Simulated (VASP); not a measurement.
# Si6S in VASP: notebook, part 2 of 2

VASP 6.6.1.

## 3. Single point, PBE, collinear spin

Contents of INCAR:

```
PREC = Accurate
ENCUT = 520
EDIFF = 1E-6
ISMEAR = 0
SIGMA = 0.05
LREAL = F
LASPH = T
NELM = 150
ALGO = Normal
ISIF = 2
LWAVE = F
LCHARG = F
ISPIN = 2
MAGMOM = 0 0 0 0 0 0 2
LORBIT = 11
LDIPOL = T
IDIPOL = 3
DIPOL = 0.5 0.5 0.330
GGA = PE
NBANDS = 28
```

Contents of KPOINTS:

```
regular mesh
0
Gamma
  7 5 1
```

Contents of POSCAR:

```
Si6S
1.0
    3.8675355695      0.0000000000      0.0000000000
    0.0000000000      5.4695212554      0.0000000000
    0.0000000000      0.0000000000     19.2238421361
Si S
6 1
Direct
    0.5000000000      0.0000000000      0.2080749505
    0.0000000000      0.2500000000      0.2080749505
    0.0000000000      0.5024402202      0.3062860998
    0.5000000000      0.7475597798      0.3062860998
    0.5000000000      0.0098635024      0.4017845174
    0.0000000000      0.2401364976      0.4017845174
    0.8333333333      0.8431968357      0.4774894773
```

Potentials or basis: VASP PAW PBE potentials, release 64 (Si, S).

Run with:

```sh
cat potpaw_PBE.64/Si/POTCAR potpaw_PBE.64/S/POTCAR > POTCAR
mpirun -np 1 vasp_std > vasp.out
```

OUTCAR:

```text
PREC = Accurate
   ENCUT = 520
   EDIFF = 1E-6
   ISMEAR = 0
   LREAL = F
   LASPH = T
   NELM = 150
   ISIF = 2
   ISPIN = 2
   LORBIT = 11
   GGA = PE

 ion  position               nearest neighbor table
   1  0.500  0.000  0.208-   4 2.34   2 2.37   2 2.37
   2  0.000  0.250  0.208-   3 2.34   1 2.37   1 2.37
   3  0.000  0.502  0.306-   6 2.33   2 2.34   4 2.35   4 2.35
   4  0.500  0.748  0.306-   5 2.33   1 2.34   3 2.35   3 2.35
   5  0.500  0.010  0.402-   7 2.15   6 2.31   6 2.31   4 2.33
   6  0.000  0.240  0.402-   5 2.31   5 2.31   3 2.33   7 2.69
   7  0.833  0.843  0.477-   5 2.15   6 2.69

  LATTYP: Found a simple orthorhombic cell.
 ALAT       =     3.8675355695
 B/A-ratio  =     1.4142135624
 C/A-ratio  =     4.9705663440

  Lattice vectors:

 A1 = (   3.8675355695,   0.0000000000,   0.0000000000)
 A2 = (   0.0000000000,   5.4695212554,   0.0000000000)
 A3 = (   0.0000000000,   0.0000000000,  19.2238421361)

Analysis of symmetry for initial positions (statically):
=====================================================================
 Subroutine PRICEL returns:
 Original cell was already a primitive cell.

 Routine SETGRP: Setting up the symmetry group for a
 simple orthorhombic supercell.

 Subroutine GETGRP returns: Found  1 space group operations
 (whereof  1 operations were pure point group operations)
 out of a pool of  8 trial point group operations.

The static configuration has the point symmetry C_1 .

Analysis of symmetry for dynamics (positions and initial velocities):
=====================================================================
 Subroutine PRICEL returns:
 Original cell was already a primitive cell.

 Routine SETGRP: Setting up the symmetry group for a
 simple orthorhombic supercell.

 Subroutine GETGRP returns: Found  1 space group operations
 (whereof  1 operations were pure point group operations)
[... 719 lines left out ...]
     27       4.7892      0.00000
 Fermi energy:        -1.5503597913

 spin component 2

 k-point     1 :       0.0000    0.0000    0.0000
  band No.  band energies     occupation
      1     -14.5393      1.00000
      2     -12.5282      1.00000
      3     -10.6173      1.00000
      4      -9.5051      1.00000
      5      -8.6021      1.00000
      6      -6.2859      1.00000
[... 529 lines left out ...]
     26       4.5683      0.00000
     27       4.9117      0.00000
 [bands above 27 left out]

------------------------ aborting loop because EDIFF is reached ----------------------------------------

 vacuum level on the upper side and lower side of the slab       (xc-potential included)         0.520        -0.518

  FORCE on cell =-STRESS in cart. coord.  units (eV):
  Direction    XX          YY          ZZ          XY          YZ          ZX
  --------------------------------------------------------------------------------------
  -------------------------------------------------------------------------------------
  Total        0.3447640     -0.5467282      1.3739342      1.0733487     -0.5185498     -0.6329808
  in kB        1.3583406     -2.1540621      5.4131828      4.2289018     -2.0430416     -2.4938900
  external PRESSURE =       1.5391538 kB  Pullay stress =       0.0000000 kB

 VOLUME and BASIS-vectors are now :
 -----------------------------------------------------------------------------
  energy-cutoff  :      520.00
  volume of cell :      406.65
      direct lattice vectors                 reciprocal lattice vectors
     3.867535570  0.000000000  0.000000000     0.258562586  0.000000000  0.000000000
     0.000000000  5.469521255  0.000000000     0.000000000  0.182831358  0.000000000
     0.000000000  0.000000000 19.223842136     0.000000000  0.000000000  0.052018738

 POSITION                                       TOTAL-FORCE (eV/Angst)
 -----------------------------------------------------------------------------------
      1.93377      0.00000      4.00000        -0.043605      0.645053     -0.066933
      0.00000      1.36738      4.00000         0.059545     -0.635945      0.138249
      0.00000      2.74811      5.88800         0.101536      0.400392     -0.391276
      1.93377      4.08879      5.88800        -0.100361     -0.061113     -0.526815
      1.93377      0.05395      7.72384         0.443944     -0.392330      0.575285
      0.00000      1.31343      7.72384        -0.068169     -0.051057      0.292498
      3.22295      4.61188      9.17918        -0.392890      0.094999     -0.021009
 -----------------------------------------------------------------------------------
    total drift:                               -0.000034     -0.000030     -0.000142

  FREE ENERGIE OF THE ION-ELECTRON SYSTEM (eV)
  ---------------------------------------------------
  free  energy   TOTEN  =       -32.8903907673 eV

  energy  without entropy=      -32.8861450814  energy(sigma->0) =      -32.88826792

 vacuum level on the upper side and lower side of the slab         4.264         3.177

 total charge

# of ion       s       p       d       tot
------------------------------------------
    1        0.795   0.835   0.000   1.631
    2        0.807   0.825   0.000   1.632
    3        0.782   0.902   0.000   1.685
    4        0.777   0.906   0.000   1.683
    5        0.757   0.893   0.000   1.651
    6        0.824   0.803   0.000   1.627
    7        1.370   2.281   0.000   3.652
--------------------------------------------------
tot          6.113   7.446   0.000  13.559

 magnetization (x)

# of ion       s       p       d       tot
------------------------------------------
    1        0.027   0.143   0.000   0.169
    2       -0.001  -0.026   0.000  -0.027
    3        0.005   0.012   0.000   0.017
    4        0.001   0.003   0.000   0.003
    5        0.004   0.004   0.000   0.008
    6        0.006   0.018   0.000   0.024
    7        0.001   0.043   0.000   0.044
--------------------------------------------------
tot          0.042   0.197   0.000   0.239
```

OSZICAR:

```text
N       E                     dE             d eps       ncg     rms          rms(c)
DAV:   1     0.143498119997E+03    0.14350E+03   -0.93753E+03  2016   0.772E+02
DAV:   2    -0.163373489873E+02   -0.15984E+03   -0.15117E+03  2884   0.142E+02
DAV:   3    -0.326543433726E+02   -0.16317E+02   -0.15823E+02  2624   0.435E+01
[... 23 lines left out ...]
DAV:  27    -0.328903797544E+02   -0.12673E-04   -0.38289E-06  2312   0.436E-03    0.155E-03
DAV:  28    -0.328903815376E+02   -0.17832E-05   -0.68685E-07  2092   0.259E-03    0.101E-03
DAV:  29    -0.328903875675E+02   -0.60299E-05   -0.80507E-07  2124   0.245E-03    0.447E-04
DAV:  30    -0.328903901453E+02   -0.25778E-05   -0.46158E-07  2152   0.184E-03    0.372E-04
DAV:  31    -0.328903907673E+02   -0.62197E-06   -0.76116E-08  2048   0.109E-03
   1 F= -.32890391E+02 E0= -.32888268E+02  d E =-.424569E-02  mag=     0.6269
```

Run time: 15 min. Hardware: 1 thread of Intel Xeon 8259CL, shared host; peak memory 0.75 GiB.

Results:

```yaml
Free_energy: -32.8904 eV
Largest_force: 0.826 eV/Å
Net_moment: 0.63 μB per cell
Site_moments: Si +0.17, -0.03, +0.02, +0.00, +0.01 (each value once); S +0.04 μB
Valence_electrons_inside_the_program's_atomic_spheres: Si 1.63, 1.69, 1.68, 1.65 (each value once); S 3.65
```

Forces on the atoms (eV/Å):
```
Si  -0.044  0.645 -0.067
Si   0.060 -0.636  0.138
Si   0.102  0.400 -0.391
Si  -0.100 -0.061 -0.527
Si   0.444 -0.392  0.575
Si  -0.068 -0.051  0.292
S   -0.393  0.095 -0.021
```

Caveat: a moment this small can come from the mesh or the smearing.

## 4. Single point, PBE, collinear spin

Contents of INCAR:

```
ALGO     = Normal         # electronic algorithm
DIPOL    = 0.5 0.5 0.332
EDIFF    = 1E-7           # SCF threshold, eV
ENCUT    = 520            # plane-wave cutoff, eV
GGA      = PE             # functional
IDIPOL   = 3            
ISIF     = 2              # what is computed and relaxed
ISMEAR   = 0              # smearing method
ISPIN    = 2              # spin polarisation
LASPH    = T              # aspherical terms in the spheres
LCHARG   = F              # write CHGCAR
LDIPOL   = T            
LORBIT   = 11             # projections on sites
LREAL    = F              # projectors in reciprocal space
LWAVE    = F              # write WAVECAR
MAGMOM   = 0 0 0 0 0 0 2  # initial moments
NBANDS   = 28             # bands
NELM     = 150            # most SCF steps
PREC     = Accurate       # precision mode
SIGMA    = 0.05           # smearing width, eV
```

Contents of KPOINTS:

```
k-points
0
Gamma
  7 5 1
```

POSCAR, as its differences from that of step 3:

```diff
@@ -14,2 +14,2 @@
     0.0000000000      0.2401364976      0.4017845174
-    0.8333333333      0.8431968357      0.4774894773
+    0.8333333333      0.0098635024      0.4938665828
```

Run with:

```sh
cat potpaw_PBE.64/Si/POTCAR potpaw_PBE.64/S/POTCAR > POTCAR
mpirun -np 1 vasp_std > vasp.out
```

Wall time 23 min (1 thread of Intel Xeon (Emerald Rapids), shared host); peak memory 0.76 GiB.

It converged, with:

```yaml
Free_energy: -33.2146 eV
Largest_force: 0.830 eV/Å
Net_moment: -0.13 μB per cell
Site_moments: Si -0.14, +0.09, -0.01, +0.01, -0.00, +0.02; S +0.01 μB
Valence_electrons_inside_the_program's_atomic_spheres: Si 1.63, 1.67, 1.68, 1.66, 1.65 (each value once); S 3.67
```

Forces on the atoms (eV/Å):
```
Si  -0.059  0.621  0.124
Si   0.079 -0.589 -0.100
Si  -0.023  0.572 -0.081
Si   0.046 -0.340 -0.030
Si   0.336  0.048 -0.159
Si   0.361 -0.687  0.293
S   -0.739  0.374 -0.046
```

Levels at points of the mesh, in eV from the Fermi level:
Spin up:
```
           k point  band 11  band 12  band 13  band 14  band 15  band 16  band 17  band 18  band 19  band 20
(0.00, 0.00, 0.00)    -2.06    -1.70    -0.87    -0.35    -0.11     0.62     1.22     1.55     2.91     2.96
```
Spin down:
```csv
k point,band 13,band 14,band 15,band 16,band 17,band 18
"(0.00, 0.00, 0.00)",-0.89,-0.38,-0.01,0.32,1.28,1.60
```

## 5. Summary

```csv
cell,gap on the mesh (eV),moment (μB),largest force (eV/Å)
"as given, atomic positions A",none,0.67,0.98
"as given, atomic positions B",none,0.63,0.83
"as given, atomic positions C",none,0.13,0.83
```

Alike in all rows: task single point; level PBE; potentials or basis VASP PAW PBE potentials, release 64 (Si, S); spin collinear; k mesh 7 × 5 × 1; cutoff (eV) 520; smearing gaussian 0.05 eV.

Caveats: a moment this small can come from the mesh or the smearing (at least some runs).

Absolute energies hang on the potentials; compare differences alone.
